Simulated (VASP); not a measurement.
# SnO2 (rutile type) (P4_2/mnm) in VASP: notebook

SnO2 (rutile type) is run at these levels: r2SCAN; tasks: single point.

All numbers are computed with VASP 6.6.1; they aren't measurements. Logs are shortened: lines on timing, memory, paths and dates and some standing lists are left out, and cuts for length are marked.

**1. The cell of the first run**

The structure is tetragonal, space group P4_2/mnm (No. 136). Conventional cell: a = 3.864 Å, b = 3.864 Å, c = 3.011 Å, α = 90.00°, β = 90.00°, γ = 90.00°. Within 2.3 Å of Sn (site symmetry mmm) lie 6 O at 1.71 to 1.82 Å. Within 2.3 Å of O (site symmetry m2m) lie 3 Sn at 1.71 to 1.82 Å and 1 O at 2.04 Å.

**2. Single point, r2SCAN**

Input file POSCAR:

```
SnO2
1.0
    3.8643013652      0.0000000000      0.0000000000
    0.0000000000      3.8643013652      0.0000000000
    0.0000000000      0.0000000000      3.0109771242
Sn O
2 4
Direct
    0.0000000000      0.0000000000      0.0000000000
    0.5000000000      0.5000000000      0.5000000000
    0.3134873093      0.3134873093      0.0000000000
    0.6865126907      0.6865126907      0.0000000000
    0.8134873093      0.1865126907      0.5000000000
    0.1865126907      0.8134873093      0.5000000000
```

Input file INCAR.step1:

```
SYSTEM = SnO2
ALGO = Normal
EDIFF = 1E-4
ENCUT = 520
GGA = PE
ISMEAR = -1
LASPH = .True.
LCHARG = .False.
LREAL = .False.
LWAVE = .True.
NBANDS = 35
NELM = 80
PREC = Accurate
SIGMA = 0.05
```

Input file INCAR.step2:

```
SYSTEM = SnO2
ALGO = Normal
EDIFF = 1E-7
ENCUT = 520
ISIF = 2
ISMEAR = -1
ISTART = 1
LASPH = .True.
LCHARG = .False.
LMIXTAU = .True.
LREAL = .False.
LWAVE = .False.
METAGGA = R2SCAN
NBANDS = 35
NELM = 80
PREC = Accurate
SIGMA = 0.05
```

Input file KPOINTS:

```
k-points
0
Gamma
  7 7 10
  0 0 0
```

Potentials or basis: VASP PAW PBE potentials, release 64 (Sn_d, O).

Run with:

```
$ cat potpaw_PBE.64/Sn_d/POTCAR potpaw_PBE.64/O/POTCAR > POTCAR
$ cp INCAR.step1 INCAR
$ mpirun -np 1 vasp_std > vasp.out
$ cp INCAR.step2 INCAR
$ mpirun -np 1 vasp_std > vasp.out
```

OUTCAR:

```text
SYSTEM = SnO2
   EDIFF = 1E-7
   ENCUT = 520
   ISIF = 2
   ISMEAR = -1
   ISTART = 1
   LASPH = .True.
   LREAL = .False.
   METAGGA = R2SCAN
   NELM = 80
   PREC = Accurate

 ion  position               nearest neighbor table
   1  0.000  0.000  0.000-   3 1.71   4 1.71   5 1.82   6 1.82   5 1.82   6 1.82   2 3.12   2 3.12
                             2 3.12   2 3.12   2 3.12   2 3.12   2 3.12   2 3.12
   2  0.500  0.500  0.500-   5 1.71   6 1.71   3 1.82   4 1.82   3 1.82   4 1.82   1 3.12   1 3.12
                             1 3.12   1 3.12   1 3.12   1 3.12   1 3.12   1 3.12
   3  0.313  0.313  0.000-   1 1.71   2 1.82   2 1.82
   4  0.687  0.687  0.000-   1 1.71   2 1.82   2 1.82
   5  0.813  0.187  0.500-   2 1.71   1 1.82   1 1.82
   6  0.187  0.813  0.500-   2 1.71   1 1.82   1 1.82

  LATTYP: Found a simple tetragonal cell.
 ALAT       =     3.8643013652
 C/A-ratio  =     0.7791776157

  Lattice vectors:

 A1 = (   3.8643013652,   0.0000000000,   0.0000000000)
 A2 = (   0.0000000000,   3.8643013652,   0.0000000000)
 A3 = (   0.0000000000,   0.0000000000,   3.0109771242)

Analysis of symmetry for initial positions (statically):
=====================================================================
 Subroutine PRICEL returns:
 Original cell was already a primitive cell.

 Routine SETGRP: Setting up the symmetry group for a
 simple tetragonal supercell.

 Subroutine GETGRP returns: Found 16 space group operations
 (whereof  8 operations were pure point group operations)
 out of a pool of 16 trial point group operations.

The static configuration has the point symmetry D_2h.
 The point group associated with its full space group is D_4h.

Analysis of symmetry for dynamics (positions and initial velocities):
=====================================================================
 Subroutine PRICEL returns:
 Original cell was already a primitive cell.

 Routine SETGRP: Setting up the symmetry group for a
 simple tetragonal supercell.

 Subroutine GETGRP returns: Found 16 space group operations
 (whereof  8 operations were pure point group operations)
 out of a pool of 16 trial point group operations.

The dynamic configuration has the point symmetry D_2h.
 The point group associated with its full space group is D_4h.

 Subroutine INISYM returns: Found 16 space group operations
 (whereof  8 operations are pure point group operations),
 and found     1 'primitive' translations

----------------------------------------------------------------------------------------

                                     Primitive cell

  volume of cell :      44.9624

  direct lattice vectors                    reciprocal lattice vectors
     3.864301365  0.000000000  0.000000000     0.258778989  0.000000000  0.000000000
     0.000000000  3.864301365  0.000000000     0.000000000  0.258778989  0.000000000
     0.000000000  0.000000000  3.010977124     0.000000000  0.000000000  0.332118099

  length of vectors
     3.864301365  3.864301365  3.010977124     0.258778989  0.258778989  0.332118099

  position of ions in fractional coordinates (direct lattice)
     0.000000000  0.000000000  0.000000000
     0.500000000  0.500000000  0.500000000
     0.313487309  0.313487309  0.000000000
     0.686512691  0.686512691  0.000000000
     0.813487309  0.186512691  0.500000000
     0.186512691  0.813487309  0.500000000

  ion indices of the primitive-cell ions
   primitive index   ion index
                 1           1
                 2           2
                 3           3
                 4           4
                 5           5
                 6           6

----------------------------------------------------------------------------------------

 KPOINTS: k-points

Automatic generation of k-mesh.
 Grid dimensions read from file:
 generate k-points for:    7    7   10

 Generating k-lattice:

  Cartesian coordinates                     Fractional coordinates (reciprocal lattice)
     0.036968427  0.000000000  0.000000000     0.142857143  0.000000000  0.000000000
     0.000000000  0.036968427  0.000000000     0.000000000  0.142857143  0.000000000
     0.000000000  0.000000000  0.033211810     0.000000000  0.000000000  0.100000000

  Length of vectors
     0.036968427  0.036968427  0.033211810

  Shift w.r.t. Gamma in fractional coordinates (k-lattice)
     0.000000000  0.000000000  0.000000000

 Subroutine IBZKPT returns following result:
 ===========================================

 Found     60 irreducible k-points:

 Following reciprocal coordinates:
            Coordinates               Weight
  0.000000  0.000000  0.000000      1.000000
  0.142857  0.000000  0.000000      4.000000
  0.285714  0.000000  0.000000      4.000000
  0.428571  0.000000  0.000000      4.000000
  0.142857  0.142857  0.000000      4.000000
  0.285714  0.142857  0.000000      8.000000
[... 16 lines left out ...]
  0.285714  0.000000  0.200000      8.000000
  0.428571  0.000000  0.200000      8.000000
 [... further k-points ...]
   k-points           NKPTS =     60   k-points in BZ     NKDIM =     60   number of bands    NBANDS=     35
   number of dos      NEDOS =    301   number of ions     NIONS =      6
   total plane-waves  NPLWV =  21600
   dimension x,y,z NGX =    30 NGY =   30 NGZ =   24
   dimension x,y,z NGXF=    60 NGYF=   60 NGZF=   48
   ions per type =               2   4
   NGX,Y,Z   is equivalent  to a cutoff of  12.91, 12.91, 13.25 a.u.
   NGXF,Y,Z  is equivalent  to a cutoff of  25.81, 25.81, 26.50 a.u.
 SYSTEM =  SnO2
   PREC   = accura    normal or accurate (medium, high low for compatibility)
   ISTART =      1    job   : 0-new  1-cont  2-samecut
   ICHARG =      0    charge: 1-file 2-atom 10-const
   ISPIN  =      1    spin polarized calculation?
   LNONCOLLINEAR =      F non collinear calculations
   LSORBIT =      F    spin-orbit coupling
   LASPH  =      T    aspherical Exc in radial PAW
   ENCUT  =  520.0 eV  38.22 Ry    6.18 a.u.   7.19  7.19  5.60*2*pi/ulx,y,z
   NELM   =     80;   NELMIN=  2; NELMDL=  0     # of ELM steps
   EDIFF  = 0.1E-06   stopping-criterion for ELM
   LREAL  =      F    real-space projection
   EDIFFG = 0.1E-05   stopping-criterion for IOM
   NSW    =      0    number of steps for IOM
   IBRION =     -1    ionic relax: 0-MD 1-quasi-New 2-CG
   NFREE  =      0    steps in history (QN), initial steepest desc. (CG)
   ISIF   =      2    stress and relaxation
   ISYM   =      2    0-nonsym 1-usesym 2-fastsym
   POTIM  = 0.5000    time-step for ionic-motion
   TEBEG  =    0.0;   TEEND  =   0.0 temperature during run
   PSTRESS=    0.0 pullay stress
   NELECT =      52.0000    total number of electrons
   NUPDOWN=      -1.0000    fix difference up-down
   EMIN   =  10.00;   EMAX   =-10.00  energy-range for DOS
   EFERMI =   0.00;   METHOD = LEGACY
   ISMEAR =    -1;   SIGMA  =   0.05  broadening in eV -4-tet -1-fermi 0-gaus
   EFERMI_NEDOS =   21; number of points for ismear=-14 and -15
   IALGO  =     38    algorithm
   IMIX   =      4    mixing-type and parameters
     AMIX     =   0.40;   BMIX     =  1.00
     AMIX_MAG =   1.60;   BMIX_MAG =  1.00
  volume/ion in A,a.u.               =       7.49        50.57
  Fermi-wavevector in a.u.,A,eV,Ry     =   1.718407  3.247319 40.176970  2.952924
  Thomas-Fermi vector in A             =   2.795226
   LORBIT       =      0    0 simple, 1 ext, 2 COOP (PROOUT), +10 PAW based schemes
   METAGGA = R2SCAN    functional components
   LHFCALC =     F    Hartree Fock is set to
   AEXX    =    0.0000 exact exchange contribution
   IVDW    =     0    specifies the selected vdW correction
   LEPSILON=     F    determine dielectric tensor
   LRPA    =     F    only Hartree local field effects (RPA)
 non-spin polarized calculation
  energy-cutoff  :      520.00
  volume of cell :       44.96
 maximum number of plane-waves:      1228
 NGX is ok and might be reduce to    30

 number of electron      52.0000008 magnetization

 Free energy of the ion-electron system (eV)
  ---------------------------------------------------
  ext. energy  EPLUGINS =         0.00000000
  ---------------------------------------------------
  free energy    TOTEN  =       -68.07354569 eV

  energy without entropy =      -68.07354569  energy(sigma->0) =      -68.07354569

 E-fermi :  14.9313     XC(G=0): -15.0389

 val. band max:       13.8344268862   @ k =   0.4286   0.0000   0.5000
 cond. band min:      20.5986926090   @ k =   0.0000   0.0000   0.0000
 fundamental gap:      6.7642657228
 Fermi energy:        14.9313459629

 k-point     1 :       0.0000    0.0000    0.0000
  band No.  band energies     occupation
      1     -11.6916      2.00000
      2     -11.4530      2.00000
      3      -7.9312      2.00000
      4      -7.3474      2.00000
      5      -7.2983      2.00000
      6      -7.2983      2.00000
[... 27 lines left out ...]
     34      30.8095      0.00000
     35      33.5833      0.00000

 k-point     2 :       0.1429    0.0000    0.0000
  band No.  band energies     occupation
      1     -11.5547      2.00000
      2     -11.3765      2.00000
      3      -8.5309      2.00000
      4      -7.8000      2.00000
      5      -7.2844      2.00000
      6      -7.2812      2.00000
[... 27 lines left out ...]
     34      30.4877      0.00000
     35      33.1667      0.00000

 k-point     3 :       0.2857    0.0000    0.0000
  band No.  band energies     occupation
      1     -11.1639      2.00000
      2     -11.1501      2.00000
      3      -9.3414      2.00000
      4      -8.6292      2.00000
      5      -7.2494      2.00000
      6      -7.2414      2.00000
[... 27 lines left out ...]
     34      30.0963      0.00000
     35      32.3090      0.00000
[... 723 lines left out ...]
 k-point    23 :       0.2857    0.0000    0.2000
  band No.  band energies     occupation
      1     -10.9080      2.00000
      2     -10.7865      2.00000
      3      -9.5916      2.00000
      4      -9.1888      2.00000
      5      -7.3374      2.00000
      6      -7.0312      2.00000
[... 27 lines left out ...]
     34      30.0438      0.00000
     35      30.6955      0.00000

 k-point    24 :       0.4286    0.0000    0.2000
  band No.  band energies     occupation
      1     -10.5994      2.00000
      2     -10.3537      2.00000
      3     -10.0522      2.00000
      4      -9.6773      2.00000
      5      -7.1353      2.00000
      6      -7.0246      2.00000
[... 27 lines left out ...]
     34      29.5842      0.00000
     35      30.0625      0.00000

 [... further k-points ...]

------------------------ aborting loop because EDIFF is reached ----------------------------------------

  FORCE on cell =-STRESS in cart. coord.  units (eV):
  Direction    XX          YY          ZZ          XY          YZ          ZX
  --------------------------------------------------------------------------------------
  -------------------------------------------------------------------------------------
  Total       79.6459522     79.6459522     81.1270365      0.0000000      0.0000000      0.0000000
  in kB     2838.0814722   2838.0814722   2890.8580120      0.0000000      0.0000000      0.0000000
  external PRESSURE =    2855.6736521 kB  Pullay stress =       0.0000000 kB

 VOLUME and BASIS-vectors are now :
 -----------------------------------------------------------------------------
  energy-cutoff  :      520.00
  volume of cell :       44.96
      direct lattice vectors                 reciprocal lattice vectors
     3.864301365  0.000000000  0.000000000     0.258778989  0.000000000  0.000000000
     0.000000000  3.864301365  0.000000000     0.000000000  0.258778989  0.000000000
     0.000000000  0.000000000  3.010977124     0.000000000  0.000000000  0.332118099

 POSITION                                       TOTAL-FORCE (eV/Angst)
 -----------------------------------------------------------------------------------
      0.00000      0.00000      0.00000         0.000000      0.000000     -0.000000
      1.93215      1.93215      1.50549         0.000000      0.000000     -0.000000
      1.21141      1.21141      0.00000        -0.204366     -0.204366     -0.000000
      2.65289      2.65289      0.00000         0.204366      0.204366      0.000000
      3.14356      0.72074      1.50549        -0.204366      0.204366      0.000000
      0.72074      3.14356      1.50549         0.204366     -0.204366     -0.000000
 -----------------------------------------------------------------------------------
    total drift:                               -0.000000      0.000000      0.000000

  FREE ENERGIE OF THE ION-ELECTRON SYSTEM (eV)
  ---------------------------------------------------
  free  energy   TOTEN  =       -68.0735456895 eV

  energy  without entropy=      -68.0735456895  energy(sigma->0) =      -68.07354569
```

Run time: 2.5 min. Hardware: 1 thread of Intel Xeon 6975P-C (Granite Rapids), shared host; peak memory 0.21 GiB.

Results:

```
Free energy            : -68.0735 eV
Pressure               : 285.6 GPa
Largest force          : 0.289 eV/Å
Band gap on the k mesh : 6.76 eV (least direct gap 8.33 eV)
```

Forces on the atoms (eV/Å):
```
Sn   0.000  0.000  0.000
Sn   0.000  0.000  0.000
O   -0.204 -0.204  0.000
O    0.204  0.204  0.000
O   -0.204  0.204  0.000
O    0.204 -0.204  0.000
```

Caveat: the stress differs along the axes, from 284 to 289 GPa; the PAW data sets were made with another functional, which shifts forces and pressure a little; spin-orbit coupling is left out, which moves the levels of the heavy elements.

(Part 1 of 3 ends here.)
